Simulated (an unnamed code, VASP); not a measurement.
## Ni in VASP and in the unnamed code

```
CELL_PARAMETERS angstrom
-1.34296 1.34296 1.34296
1.34296 -1.34296 1.34296
1.34296 1.34296 -1.34296
ATOMIC_POSITIONS crystal
Ni 0.00000 0.00000 0.00000
```

Alike in both runs: task single point; functional LDA; k mesh 18 × 18 × 18; occupations fermi-dirac, width 0.05 eV; collinear spin.

```csv
,VASP,unnamed code
version,VASP 6.6.1,unnamed code
potentials or method,"VASP PAW LDA potentials, release 64 (Ni), cutoff 520 eV","plane waves (420 eV) with PAW, scalar-relativistic"
valence electrons in the cell,10,18
```

|  | VASP | unnamed code | unnamed code less VASP |
| --- | --- | --- | --- |
| pressure (GPa) | 9.7 | 9.9 | +0.21 |
| net moment per atom (μB) | 0.00 | 0.00 | 0.000 |

LDA's correlation is that of Perdew and Zunger in VASP and of Perdew and Wang (1992) in the unnamed code. VASP's potentials hold 10 valence electrons a cell and the unnamed code's 18, so a difference there can come from the potentials and not from the codes. The unnamed code's warnings: seeded moment not kept.

How long it took:

|  | VASP | unnamed code |
| --- | --- | --- |
| wall time | not given | 2.7 s |
| run on | 1 core | 2 threads |
| processor | Intel Xeon 8259CL | AMD EPYC 9R45 (Zen 5) |
| launch command | `mpirun -np 1 vasp_std > vasp.out` | not recorded |

Each time is that of a single run on a shared host, so it is rough. A time includes anything else that the run computed. The unnamed code was a development build.
